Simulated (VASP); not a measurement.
# Ga2SiS (P-4m2) in VASP: further runs

Runs on Ga2SiS. Level: PBE. Tasks: single point.

Everything below comes from runs of VASP 6.6.1. Logs are shortened: lines on timing, memory, paths and dates and some standing lists are left out, and cuts for length are marked.

## (1) The cell of the first run

Symmetry: P-4m2, No. 115, tetragonal system. The conventional cell has a = 4.082 Å, b = 4.082 Å, c = 5.339 Å, α = 90.00°, β = 90.00°, γ = 90.00°. Ga (site symmetry 2mm) has 2 Si at 2.38 Å and 2 S at 2.50 Å within 3.1 Å. Si (site symmetry -4m2) has 4 Ga at 2.38 Å within 3.1 Å. S (site symmetry -4m2) has 4 Ga at 2.50 Å within 3.3 Å.

The cell was generated, and may not be a known phase.

## (2) Single point, PBE

Input file INCAR:

```
SYSTEM = Ga2SiS
ALGO     = Normal         ! electronic algorithm
EDIFF    = 1E-6           ! SCF threshold, eV
ENCUT    = 500            ! plane-wave cutoff, eV
GGA      = PE             ! functional
GGA_COMPAT= .FALSE.      
ISIF     = 2              ! what is computed and relaxed
ISMEAR   = 0              ! smearing method
LASPH    = .TRUE.         ! aspherical terms in the spheres
LCHARG   = .FALSE.        ! write CHGCAR
LREAL    = .FALSE.        ! projectors in reciprocal space
LWAVE    = .FALSE.        ! write WAVECAR
NBANDS   = 26             ! bands
NELM     = 120            ! most SCF steps
PREC     = Accurate       ! precision mode
SIGMA    = 0.15           ! smearing width, eV
```

Input file KPOINTS:

```
k-points
0
G
  4 4 3
  0 0 0
```

Input file POSCAR:

```
Ga2SiS
1.0
    4.0816520830      0.0000000000      0.0000000000
    0.0000000000      4.0816520830      0.0000000000
    0.0000000000      0.0000000000      5.3391565536
Ga Si S
2 1 1
Direct
    0.0000000000      0.5000000000      0.2308671749
    0.5000000000      0.0000000000      0.7691328251
    0.0000000000      0.0000000000      0.0000000000
    0.5000000000      0.5000000000      0.5000000000
```

Potentials or basis: VASP PAW PBE potentials, release 64 (Ga_d, Si, S).

Launch:

```bash
$ cat potpaw_PBE.64/Ga_d/POTCAR potpaw_PBE.64/Si/POTCAR potpaw_PBE.64/S/POTCAR > POTCAR
$ mpirun -np 1 vasp_std > vasp.out
```

OUTCAR:

```text
SYSTEM = Ga2SiS
   EDIFF = 1E-6
   ENCUT = 500
   GGA = PE
   ISIF = 2
   ISMEAR = 0
   LASPH = .TRUE.
   LREAL = .FALSE.
   NELM = 120
   PREC = Accurate

 ion  position               nearest neighbor table
   1  0.000  0.500  0.231-   3 2.38   3 2.38   4 2.50   4 2.50
   2  0.500  0.000  0.769-   3 2.38   3 2.38   4 2.50   4 2.50
   3  0.000  0.000  0.000-   1 2.38   2 2.38   1 2.38   2 2.38
   4  0.500  0.500  0.500-   1 2.50   2 2.50   2 2.50   1 2.50

  LATTYP: Found a simple tetragonal cell.
 ALAT       =     4.0816520830
 C/A-ratio  =     1.3080871287

  Lattice vectors:

 A1 = (   4.0816520830,   0.0000000000,   0.0000000000)
 A2 = (   0.0000000000,   4.0816520830,   0.0000000000)
 A3 = (   0.0000000000,   0.0000000000,   5.3391565536)

Analysis of symmetry for initial positions (statically):
=====================================================================
 Subroutine PRICEL returns:
 Original cell was already a primitive cell.

 Routine SETGRP: Setting up the symmetry group for a
 simple tetragonal supercell.

 Subroutine GETGRP returns: Found  8 space group operations
 (whereof  8 operations were pure point group operations)
 out of a pool of 16 trial point group operations.

The static configuration has the point symmetry D_2d.

Analysis of symmetry for dynamics (positions and initial velocities):
=====================================================================
 Subroutine PRICEL returns:
 Original cell was already a primitive cell.

 Routine SETGRP: Setting up the symmetry group for a
 simple tetragonal supercell.

 Subroutine GETGRP returns: Found  8 space group operations
 (whereof  8 operations were pure point group operations)
 out of a pool of 16 trial point group operations.

The dynamic configuration has the point symmetry D_2d.

 Subroutine INISYM returns: Found  8 space group operations
 (whereof  8 operations are pure point group operations),
 and found     1 'primitive' translations

----------------------------------------------------------------------------------------

                                     Primitive cell

  volume of cell :      88.9497

  direct lattice vectors                    reciprocal lattice vectors
     4.081652083  0.000000000  0.000000000     0.244998834  0.000000000  0.000000000
     0.000000000  4.081652083  0.000000000     0.000000000  0.244998834  0.000000000
     0.000000000  0.000000000  5.339156554     0.000000000  0.000000000  0.187295501

  length of vectors
     4.081652083  4.081652083  5.339156554     0.244998834  0.244998834  0.187295501

  position of ions in fractional coordinates (direct lattice)
     0.000000000  0.500000000  0.230867175
     0.500000000  0.000000000  0.769132825
     0.000000000  0.000000000  0.000000000
     0.500000000  0.500000000  0.500000000

  ion indices of the primitive-cell ions
   primitive index   ion index
                 1           1
                 2           2
                 3           3
                 4           4

----------------------------------------------------------------------------------------

 KPOINTS: k-points

Automatic generation of k-mesh.
 Grid dimensions read from file:
 generate k-points for:    4    4    3

 Generating k-lattice:

  Cartesian coordinates                     Fractional coordinates (reciprocal lattice)
     0.061249708  0.000000000  0.000000000     0.250000000  0.000000000  0.000000000
     0.000000000  0.061249708  0.000000000     0.000000000  0.250000000  0.000000000
     0.000000000  0.000000000  0.062431834     0.000000000  0.000000000  0.333333333

  Length of vectors
     0.061249708  0.061249708  0.062431834

  Shift w.r.t. Gamma in fractional coordinates (k-lattice)
     0.000000000  0.000000000  0.000000000

 Subroutine IBZKPT returns following result:
 ===========================================

 Found     12 irreducible k-points:

 Following reciprocal coordinates:
            Coordinates               Weight
  0.000000  0.000000  0.000000      1.000000
  0.250000  0.000000  0.000000      4.000000
  0.500000  0.000000  0.000000      2.000000
  0.250000  0.250000  0.000000      4.000000
  0.500000  0.250000  0.000000      4.000000
  0.500000  0.500000  0.000000      1.000000
  0.000000  0.000000  0.333333      2.000000
  0.250000  0.000000  0.333333      8.000000
  0.500000  0.000000  0.333333      4.000000
  0.250000  0.250000  0.333333      8.000000
  0.500000  0.250000  0.333333      8.000000
  0.500000  0.500000  0.333333      2.000000
   k-points           NKPTS =     12   k-points in BZ     NKDIM =     12   number of bands    NBANDS=     26
   number of dos      NEDOS =    301   number of ions     NIONS =      4
   total plane-waves  NPLWV =  36000
   dimension x,y,z NGX =    30 NGY =   30 NGZ =   40
   dimension x,y,z NGXF=    60 NGYF=   60 NGZF=   80
   ions per type =               2   1   1
   NGX,Y,Z   is equivalent  to a cutoff of  12.22, 12.22, 12.45 a.u.
   NGXF,Y,Z  is equivalent  to a cutoff of  24.44, 24.44, 24.91 a.u.
 SYSTEM =  Ga2SiS
   PREC   = accura    normal or accurate (medium, high low for compatibility)
   ISTART =      0    job   : 0-new  1-cont  2-samecut
   ICHARG =      2    charge: 1-file 2-atom 10-const
   ISPIN  =      1    spin polarized calculation?
   LNONCOLLINEAR =      F non collinear calculations
   LSORBIT =      F    spin-orbit coupling
   LASPH  =      T    aspherical Exc in radial PAW
   ENCUT  =  500.0 eV  36.75 Ry    6.06 a.u.   7.44  7.44  9.73*2*pi/ulx,y,z
   NELM   =    120;   NELMIN=  2; NELMDL= -5     # of ELM steps
   EDIFF  = 0.1E-05   stopping-criterion for ELM
   LREAL  =      F    real-space projection
   EDIFFG = 0.1E-04   stopping-criterion for IOM
   NSW    =      0    number of steps for IOM
   IBRION =     -1    ionic relax: 0-MD 1-quasi-New 2-CG
   NFREE  =      0    steps in history (QN), initial steepest desc. (CG)
   ISIF   =      2    stress and relaxation
   ISYM   =      2    0-nonsym 1-usesym 2-fastsym
   POTIM  = 0.5000    time-step for ionic-motion
   TEBEG  =    0.0;   TEEND  =   0.0 temperature during run
   PSTRESS=    0.0 pullay stress
   NELECT =      36.0000    total number of electrons
   NUPDOWN=      -1.0000    fix difference up-down
   EMIN   =  10.00;   EMAX   =-10.00  energy-range for DOS
   EFERMI =   0.00;   METHOD = LEGACY
   ISMEAR =     0;   SIGMA  =   0.15  broadening in eV -4-tet -1-fermi 0-gaus
   EFERMI_NEDOS =   21; number of points for ismear=-14 and -15
   IALGO  =     38    algorithm
   IMIX   =      4    mixing-type and parameters
     AMIX     =   0.40;   BMIX     =  1.00
     AMIX_MAG =   1.60;   BMIX_MAG =  1.00
  volume/ion in A,a.u.               =      22.24       150.07
  Fermi-wavevector in a.u.,A,eV,Ry     =   1.210953  2.288370 19.951696  1.466408
  Thomas-Fermi vector in A             =   2.346484
   LORBIT       =      0    0 simple, 1 ext, 2 COOP (PROOUT), +10 PAW based schemes
   GGA     = PE    functional components
   LHFCALC =     F    Hartree Fock is set to
   AEXX    =    0.0000 exact exchange contribution
   IVDW    =     0    specifies the selected vdW correction
   LEPSILON=     F    determine dielectric tensor
   LRPA    =     F    only Hartree local field effects (RPA)
 non-spin polarized calculation
 Gauss-broadening in eV      SIGMA  =   0.15
  energy-cutoff  :      500.00
  volume of cell :       88.95
 maximum number of plane-waves:      2315
 NGX is ok and might be reduce to    30
   NGX = 15   NGY = 15   NGZ = 19

 number of electron      36.0000030 magnetization

 Free energy of the ion-electron system (eV)
  ---------------------------------------------------
  ext. energy  EPLUGINS =         0.00000000
  ---------------------------------------------------
  free energy    TOTEN  =       -16.23786094 eV

  energy without entropy =      -16.23708472  energy(sigma->0) =      -16.23747283

 E-fermi :   4.2396     XC(G=0):  -9.3749

 val. band max:        4.0169579540   @ k =   0.0000   0.0000   0.0000
 cond. band min:       4.4284846280   @ k =   0.0000   0.0000   0.0000
 fundamental gap:      0.4115266740
 Fermi energy:         4.2395546111

 k-point     1 :       0.0000    0.0000    0.0000
  band No.  band energies     occupation
      1     -10.8031      2.00000
      2     -10.6924      2.00000
      3     -10.6924      2.00000
      4     -10.6789      2.00000
      5     -10.6027      2.00000
      6     -10.5977      2.00000
[... 18 lines left out ...]
     25      12.1316      0.00000
     26      12.8715      0.00000

 k-point     2 :       0.2500    0.0000    0.0000
  band No.  band energies     occupation
      1     -10.8343      2.00000
      2     -10.6886      2.00000
      3     -10.6847      2.00000
      4     -10.6695      2.00000
      5     -10.6156      2.00000
      6     -10.6021      2.00000
[... 18 lines left out ...]
     25      11.5579      0.00000
     26      11.8817      0.00000

 k-point     3 :       0.5000    0.0000    0.0000
  band No.  band energies     occupation
      1     -10.8616      2.00000
      2     -10.6844      2.00000
      3     -10.6755      2.00000
      4     -10.6608      2.00000
      5     -10.6253      2.00000
      6     -10.6068      2.00000
[... 18 lines left out ...]
     25      10.4577      0.00000
     26      10.8934      0.00000

 k-point     4 :       0.2500    0.2500    0.0000
  band No.  band energies     occupation
      1     -10.8680      2.00000
      2     -10.6758      2.00000
      3     -10.6752      2.00000
      4     -10.6621      2.00000
      5     -10.6351      2.00000
      6     -10.5888      2.00000
[... 18 lines left out ...]
     25      10.3914      0.00000
     26      10.4642      0.00000
[... 148 lines left out ...]
      1     -10.8670      2.00000
      2     -10.6855      2.00000
      3     -10.6714      2.00000
      4     -10.6613      2.00000
      5     -10.6331      2.00000
      6     -10.5970      2.00000
[... 18 lines left out ...]
     25      10.1791      0.00000
     26      11.6977      0.00000

 k-point    11 :       0.5000    0.2500    0.3333
  band No.  band energies     occupation
      1     -10.8938      2.00000
      2     -10.6836      2.00000
      3     -10.6613      2.00000
      4     -10.6601      2.00000
      5     -10.6388      2.00000
      6     -10.5952      2.00000
[... 18 lines left out ...]
     25      10.7923      0.00000
     26      11.2474      0.00000

 k-point    12 :       0.5000    0.5000    0.3333
  band No.  band energies     occupation
      1     -10.9149      2.00000
      2     -10.6796      2.00000
      3     -10.6613      2.00000
      4     -10.6470      2.00000
      5     -10.6470      2.00000
      6     -10.5860      2.00000
[... 18 lines left out ...]
     25      11.1914      0.00000
     26      13.2159      0.00000

------------------------ aborting loop because EDIFF is reached ----------------------------------------

  FORCE on cell =-STRESS in cart. coord.  units (eV):
  Direction    XX          YY          ZZ          XY          YZ          ZX
  --------------------------------------------------------------------------------------
  -------------------------------------------------------------------------------------
  Total        0.2264703      0.2264703      0.1596019      0.0000000      0.0000000      0.0000000
  in kB        4.0792211      4.0792211      2.8747764      0.0000000      0.0000000      0.0000000
  external PRESSURE =       3.6777395 kB  Pullay stress =       0.0000000 kB

 VOLUME and BASIS-vectors are now :
 -----------------------------------------------------------------------------
  energy-cutoff  :      500.00
  volume of cell :       88.95
      direct lattice vectors                 reciprocal lattice vectors
     4.081652083  0.000000000  0.000000000     0.244998834  0.000000000  0.000000000
     0.000000000  4.081652083  0.000000000     0.000000000  0.244998834  0.000000000
     0.000000000  0.000000000  5.339156554     0.000000000  0.000000000  0.187295501

 POSITION                                       TOTAL-FORCE (eV/Angst)
 -----------------------------------------------------------------------------------
      0.00000      2.04083      1.23264        -0.000000      0.000000     -0.057492
      2.04083      0.00000      4.10652         0.000000     -0.000000      0.057492
      0.00000      0.00000      0.00000         0.000000      0.000000      0.000000
      2.04083      2.04083      2.66958         0.000000     -0.000000      0.000000
 -----------------------------------------------------------------------------------
    total drift:                                0.000000      0.000000      0.000000

  FREE ENERGIE OF THE ION-ELECTRON SYSTEM (eV)
  ---------------------------------------------------
  free  energy   TOTEN  =       -16.2378609373 eV

  energy  without entropy=      -16.2370847245  energy(sigma->0) =      -16.23747283
```

It took 36 s on 1 thread of Intel Xeon 8481C, shared host; peak memory 0.19 GiB.

Results:

| Property | Result |
| --- | --- |
| Free energy | -16.2379 eV |
| Pressure | 0.4 GPa |
| Largest force | 0.057 eV/Å |
| Band gap on the k mesh | 0.41 eV |

Forces in eV/Å, atoms in the order of the input:
```
Ga   0.000  0.000 -0.057
Ga   0.000  0.000  0.057
Si   0.000  0.000  0.000
S    0.000  0.000  0.000
```

Caveat: semilocal functionals underestimate gaps, and a narrow one can read as zero. A k mesh can miss the band edges.

## (3) Single point, PBE

Input file INCAR:

```
PREC = Accurate
ENCUT = 500
EDIFF = 1E-6
ISMEAR = 0
SIGMA = 0.1
LREAL = False
LASPH = True
NELM = 120
ALGO = Normal
ISIF = 2
LWAVE = False
LCHARG = False
GGA = PE
NBANDS = 26
GGA_COMPAT = False
```

Input file KPOINTS:

```
regular mesh
0
Gamma
  4 4 4
```

POSCAR is that of step 2.

Potentials or basis: VASP PAW PBE potentials, release 64 (Ga_d, Si, S).

Launch:

```bash
$ cat potpaw_PBE.64/Ga_d/POTCAR potpaw_PBE.64/Si/POTCAR potpaw_PBE.64/S/POTCAR > POTCAR
$ mpirun -np 1 vasp_std > vasp.out
```

It took 30 s on 1 thread of Intel Xeon 8481C, shared host; peak memory 0.2 GiB.

Results (log left out):

```
Free energy            : -16.2341 eV
Pressure               : 0.4 GPa
Largest force          : 0.062 eV/Å
Band gap on the k mesh : 0.35 eV (least direct gap 0.41 eV)
```

Forces in eV/Å, atoms in the order of the input:
```
Ga   0.000  0.000 -0.062
Ga   0.000  0.000  0.062
Si   0.000  0.000  0.000
S    0.000  0.000  0.000
```

Stress tensor (GPa, compression positive):
```
0.43 0.00 0.00
0.00 0.43 0.00
0.00 0.00 0.35
```

Levels at points of the mesh, in eV from the valence-band top:
| k point | band 14 | band 15 | band 16 | band 17 | band 18 | band 19 | band 20 | band 21 | band 22 | band 23 |
| --- | --- | --- | --- | --- | --- | --- | --- | --- | --- | --- |
| (0.00, 0.00, 0.00) | -3.53 | -3.53 | -0.78 | 0.00 | 0.00 | 0.41 | 1.90 | 2.33 | 3.57 | 3.75 |
| (0.50, 0.00, 0.00) | -4.68 | -3.69 | -3.03 | -2.53 | -0.34 | 1.81 | 3.16 | 4.68 | 4.69 | 4.95 |
| (0.50, 0.50, 0.00) | -6.79 | -3.75 | -2.61 | -2.61 | -1.21 | 0.83 | 1.86 | 1.86 | 2.84 | 7.98 |
| (0.00, 0.00, 0.50) | -3.42 | -3.23 | -3.23 | -0.87 | -0.87 | 1.29 | 1.62 | 3.65 | 4.07 | 5.40 |
| (0.50, 0.00, 0.50) | -6.13 | -2.96 | -1.88 | -0.62 | -0.20 | 0.35 | 2.39 | 3.76 | 4.47 | 4.83 |
| (0.50, 0.50, 0.50) | -6.58 | -4.32 | -3.51 | -3.51 | -2.24 | 3.38 | 4.13 | 4.13 | 5.19 | 6.37 |

Caveat: semilocal functionals underestimate gaps, and a narrow one can read as zero.
